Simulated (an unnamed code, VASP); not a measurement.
## One calculation of Na, two programs

INCAR

```
SYSTEM = Na
ALGO = Normal
EDIFF = 1E-6
ENCUT = 520
GGA = PE
ISIF = 2
ISMEAR = 0
LASPH = .True.
LCHARG = .False.
LREAL = .False.
LWAVE = .False.
NBANDS = 10
NELM = 60
PREC = Accurate
SIGMA = 0.05
```

The input KPOINTS:

```
k-points
0
Gamma
  14 14 14
  0 0 0
```

The input POSCAR:

```
Na
1.0
   -2.1381415186      2.1381415186      2.1381415186
    2.1381415186     -2.1381415186      2.1381415186
    2.1381415186      2.1381415186     -2.1381415186
Na
1
Direct
    0.0000000000      0.0000000000      0.0000000000
```

Input for the unnamed code:

```yaml
crystal:
  lattice:
    - [-2.1381415186, 2.1381415186, 2.1381415186]
    - [2.1381415186, -2.1381415186, 2.1381415186]
    - [2.1381415186, 2.1381415186, -2.1381415186]
  atoms:
    - { symbol: Na, position: [0.0, 0.0, 0.0] }
basis:
  ecutwfc: 420
  ecutrho_ratio: 4
kpoints:
  mp_grid: { grid: [14, 14, 14] }
hamiltonian:
  xc: pbe
scf:
  occupations: { method: gaussian, width: 0.05 }
output:
  forces: true
  stress: true
  eigenvalues: true
```

Alike in both runs: task single point; functional PBE; k mesh 14 × 14 × 14; occupations gaussian, width 0.05 eV; no spin polarisation.

|  | VASP | unnamed code |
| --- | --- | --- |
| version | VASP 6.6.1 | unnamed code |
| potentials or method | VASP PAW PBE potentials, release 64 (Na_pv) | scalar-relativistic, plane waves, PAW |
| plane-wave cutoff (eV) | 520 | 420 |
| valence electrons in the cell | 7 | 9 |

|  | VASP | unnamed code | unnamed code less VASP |
| --- | --- | --- | --- |
| gap on the k mesh at the Fermi level (eV) | none | none | - |
| pressure (GPa) | -0.4 | -0.4 | +0.02 |

A gap of «none» marks a metal or a gap that the smearing closes. With one functional, cell and mesh, what is left measures potentials, basis and numerics. VASP's potentials hold 7 valence electrons a cell and the unnamed code's 9, so a difference there can come from the potentials and not from the codes.

Run times:

- unnamed code: 2.1 s of wall time on 1 thread of an Arm Neoverse V1, started by `dft run input.yaml --threads 1 --pin off --max-ram 2560MiB --backend cpu --events-out ev --progress --plain --runs-dir out`.

Each time is that of a single run on a shared host, so it is rough. A run may also have computed things that aren't shown. The unnamed code was a development build. These times show the scale of the cost.
